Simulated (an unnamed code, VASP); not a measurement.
WC: VASP beside the unnamed code

File INCAR:

```
ALGO = Normal ; EDIFF = 1E-6
ENCUT = 1300 ; GGA = PS
GGA_COMPAT = F ; ISIF = 2
ISMEAR = -1 ; LASPH = T
LCHARG = F ; LREAL = F
LWAVE = F ; NBANDS = 16
NELM = 120 ; PREC = Accurate
SIGMA = 0.05
```

File KPOINTS:

```
k-points
0
Gamma
  11 11 10
```

POSCAR

```
WC
1.0
    2.9305217505      0.0000000000      0.0000000000
   -1.4652608753      2.5379034227      0.0000000000
    0.0000000000      0.0000000000      2.8600440384
W C
1 1
Direct
    0.0000000000      0.0000000000      0.0000000000
    0.6666666667      0.3333333333      0.5000000000
```

Input for the unnamed code:

```yaml
crystal:
  lattice:
    - [2.93052175051071, 0.0, 0.0]
    - [-1.465260875255355, 2.5379034227457455, 0.0]
    - [0.0, 0.0, 2.860044038361837]
  atoms:
    - { symbol: W, position: [0.0, 0.0, 0.0] }
    - { symbol: C, position: [0.6666666666666666, 0.3333333333333333, 0.5] }
basis:
  ecutwfc: 500.0
kpoints:
  mp_grid:
    grid: [11, 11, 10]
hamiltonian:
  xc: pbesol
  pseudopotentials:
    kind: paw
scf:
  occupations:
    method: fermi_dirac
    width: 0.05
output:
  stress: true
```

Alike in both runs: task single point; functional PBEsol; k mesh 11 × 11 × 10; occupations fermi-dirac, width 0.05 eV; no spin polarisation.

|  | VASP | unnamed code |
| --- | --- | --- |
| version | VASP 6.6.1 | unnamed code |
| potentials or method | VASP PAW PBE potentials, release 64 (W_sv, C_h), cutoff 1300 eV | plane waves, PAW |
| valence electrons in the cell | 18 | 18 |

|  | VASP | unnamed code | unnamed code less VASP |
| --- | --- | --- | --- |
| pressure (GPa) | -11.6 | -12.7 | -1.09 |
| traceless stress, the component that is largest in VASP (GPa) | -1.41 | -1.61 | -0.204 |

VASP's potentials were made for PBE, not for PBEsol. The functional is the same, so the differences come from potentials, cutoffs and numerics. The unnamed code's warnings: structure snapped to symmetry.

Spin-orbit coupling is off throughout.
